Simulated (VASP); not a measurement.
Set up this calculation in VASP 6.6.1, as the native input.

- Task: single point
- Functional: PBE
- Dispersion: D3(BJ)
- Potentials or basis: VASP PAW PBE potentials, release 64 (Co, Si)
- Cutoff: 600 eV
- k mesh: 14 × 14 × 14
- Occupations: gaussian, width 0.1 eV
- Spin: no spin polarisation
- Dipole correction: no
- Further INCAR settings: ALGO = Normal; EDIFF = 1e-06; NBANDS = 16

The structure of CoSi2 lies in POSCAR:

```
CoSi2
1.0
    0.0000000000      2.6520857520      2.6520857520
    2.6520857520      0.0000000000      2.6520857520
    2.6520857520      2.6520857520      0.0000000000
Co Si
1 2
Direct
    0.0000000000      0.0000000000      0.0000000000
    0.2500000000      0.2500000000      0.2500000000
    0.7500000000      0.7500000000      0.7500000000
```

The input as run:

INCAR

```
ALGO = Normal
EDIFF = 1E-6
ENCUT = 600
GGA = PE
GGA_COMPAT = False
ISIF = 2
ISMEAR = 0
IVDW = 12
LASPH = True
LCHARG = False
LREAL = False
LWAVE = False
NBANDS = 16
NELM = 120
PREC = Accurate
SIGMA = 0.1
```

KPOINTS

```
k-points
0
Gamma
  14 14 14
```

Potentials or basis: VASP PAW PBE potentials, release 64 (Co, Si).

Launch:

```console
$ cat potpaw_PBE.64/Co/POTCAR potpaw_PBE.64/Si/POTCAR > POTCAR
$ mpirun -np 1 vasp_std > vasp.out
```

It gave:

- Pressure: -0.2 GPa
- Band gap on the k mesh: zero (an odd number of electrons rules out a gap without spin polarisation)
- Dispersion energy per atom: -0.456 eV

Caveat: the run has no spin polarisation.

Run time: 82 s on 1 thread of Intel(R) Xeon(R) Platinum 8259CL CPU @ 2.50GHz (Skylake/Cascade Lake) (shared host), peak memory 0.23 GiB.
